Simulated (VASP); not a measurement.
Crystal: ZrN.

```
Zr N
1.0
     0.00000    2.29235    2.29235
     2.29235    0.00000    2.29235
     2.29235    2.29235    0.00000
Zr N
1 1
Direct
  0.00000 0.00000 0.00000
  0.50000 0.50000 0.50000
```

Base run:

- Program: VASP 6.6.1
- Functional: LDA
- Potentials or basis: VASP PAW LDA potentials, release 64 (Zr_sv, N)
- Cutoff: 600 eV
- k mesh: 18 × 18 × 18
- Occupations: gaussian, width 0.15 eV
- Spin: collinear spin
- Starting moments: [0.125, 0.0] μB
- Fixed moment: 0.125 μB

Its results: pressure -9.6 GPa; site moments Zr +0.07; N +0.01 μB.

Q: After a change of settings the same cell gave: pressure -8.1 GPa; site moments Zr +0.28; N +0.06 μB. Which change was it?
A. fixed moment from 0.125 μB to 0.875 μB; moments at the start from [0.12, 0.0] to [0.88, 0.0]
B. fixed moment from 0.125 μB to 0.5 μB; moments at the start from [0.12, 0.0] to [0.5, 0.0]
C. fixed moment from 0.125 μB to 0.625 μB; moments at the start from [0.12, 0.0] to [0.62, 0.0]

A: B.

Caveats: the cell stands under tension; the total moment is fixed, so each spin has its own Fermi level and the state may be an excited one.

Timing: 4 timed runs behind this (LDA single point; inputs of 2 atoms) took 4.1 to 5.6 min of wall time each, on one MPI rank of virtual AMD Turin. Launch command: `mpirun -np 1 vasp_std > vasp.out`. The hosts were shared with other jobs.
